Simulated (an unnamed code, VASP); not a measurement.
# Mo: VASP beside the unnamed code

Contents of INCAR:

```
SYSTEM = Mo
PREC = Accurate
ENCUT = 520
EDIFF = 1E-6
ISMEAR = -1
SIGMA = 0.1
LREAL = .False.
LASPH = .True.
NELM = 60
ALGO = Normal
ISIF = 2
LWAVE = .False.
LCHARG = .False.
LDIPOL = .True.
IDIPOL = 3
DIPOL = 0.5 0.5 0.500
GGA = PE
NBANDS = 28
```

KPOINTS

```
regular mesh
0
Gamma
  10 10 1
  0 0 0
```

Contents of POSCAR:

```
Mo
1.0
    4.4701026544      0.0000000000      0.0000000000
   -2.2350513272      3.8712224563      0.0000000000
    0.0000000000      0.0000000000      9.8680000000
Mo
3
Direct
    0.1666666667      0.3333333333      0.4560181797
    0.5000000000      1.0000000000      0.5000000062
    0.8333333333      0.6666666667      0.5439818203
```

Input for the unnamed code:

```yaml
crystal:
  lattice:
    - [4.4701026544, 0.0, 0.0]
    - [-2.2350513272, 3.8712224563, 0.0]
    - [0.0, 0.0, 9.868]
  atoms:
    - { symbol: Mo, position: [0.1666666667, 0.3333333333, 0.4560181797] }
    - { symbol: Mo, position: [0.5, 1.0, 0.5000000062] }
    - { symbol: Mo, position: [0.8333333333, 0.6666666667, 0.5439818203] }
kpoints:
  mp_grid: { grid: [10, 10, 1] }
scf:
  occupations: { method: fermi_dirac, width: 0.1 }
hamiltonian:
  xc: pbe
  pseudopotentials: { kind: paw }
output:
  forces: true
  stress: true
  eigenvalues: true
efield:
  axis: 3
  amplitude: 0
  dipole_correction: true
```

Alike in both runs: task single point; functional PBE; k mesh 10 × 10 × 1; occupations fermi-dirac, width 0.1 eV; no spin polarisation.

```csv
,VASP,unnamed code
version,VASP 6.6.1,unnamed code
potentials or method,"VASP PAW PBE potentials, release 64 (Mo_sv)","PAW with the unnamed code's default frozen-core files, scalar-relativistic"
plane-wave cutoff (eV),520,420
valence electrons in the cell,42,42
```

```tsv
	VASP	unnamed code	unnamed code less VASP
rms of the force components (eV/Å)	0.009	0.001	-0.0081
```

Atom by atom the forces differ by 0.008 eV/Å (rms over components). The functional is the same, so the differences come from potentials, cutoffs and numerics. The unnamed code's warnings: vacuum density over bound.

Run times:

|  | VASP | unnamed code |
| --- | --- | --- |
| wall time | not given | 2.6 s |
| run on | 1 core | 1 thread |
| processor | Intel Xeon 6975P-C (Granite Rapids) | Intel Xeon 6975P-C (Granite Rapids) |
| launch command | `mpirun -np 1 vasp_std > vasp.out` | `dft run input.yaml --threads 1 --pin off --max-ram 3584MiB --backend cpu --events-out ev --progress --plain --runs-dir out` |

Each time is that of a single run on a shared host, so it is rough. A time includes anything else that the run computed. The unnamed code was a development build.
